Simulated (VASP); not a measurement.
Input of a VASP 6.6.1 run:

Contents of INCAR:

```
PREC     = Accurate       # precision mode
ENCUT    = 520            # plane-wave cutoff, eV
EDIFF    = 1E-6           # SCF threshold, eV
ISMEAR   = -1             # smearing method
SIGMA    = 0.025          # smearing width, eV
LREAL    = F              # projectors in reciprocal space
LASPH    = T              # aspherical terms in the spheres
NELM     = 150            # most SCF steps
ALGO     = Normal         # electronic algorithm
ISIF     = 2              # what is computed and relaxed
LWAVE    = F              # write WAVECAR
LCHARG   = F              # write CHGCAR
MAGMOM   = 0 0 0          # initial moments
LORBIT   = 11             # projections on sites
LSORBIT  = T              # spin-orbit coupling
GGA_COMPAT= F            
LORBMOM  = T            
GGA      = PS             # functional
NBANDS   = 14             # bands
```

File KPOINTS:

```
regular mesh
0
Gamma
  9 9 9
```

File POSCAR:

```
Al
1.0
    0.0255137206      2.0149342604      2.1654745437
    2.0237219286      0.0266245130      2.1633035255
    1.9490623560      1.9379367193      0.1015921803
Al
1
Direct
    0.0000000000      0.0000000000      0.0000000000
```

Potentials or basis: VASP PAW PBE potentials, release 64 (Al).

Run with:

```sh
$ cat potpaw_PBE.64/Al/POTCAR > POTCAR
$ mpirun -np 1 vasp_ncl > vasp.out
```

Task: What does it give for the net moment?

Result: 0.00 μB per cell.

Task: Estimate the pressure.

Result: 0.1 GPa.

Moments on the atoms (μB; x, y, z):
```
Al  0.00 0.00 0.00
```

Caveat: the PAW data sets were made with another functional, which shifts forces and pressure a little.

Timing: the PBEsol single point with spin-orbit coupling behind this took 1.8 min (wall time) on one MPI rank of Intel Xeon Platinum 8259CL (Skylake/Cascade Lake). The host was shared with other jobs, which can slow a run.
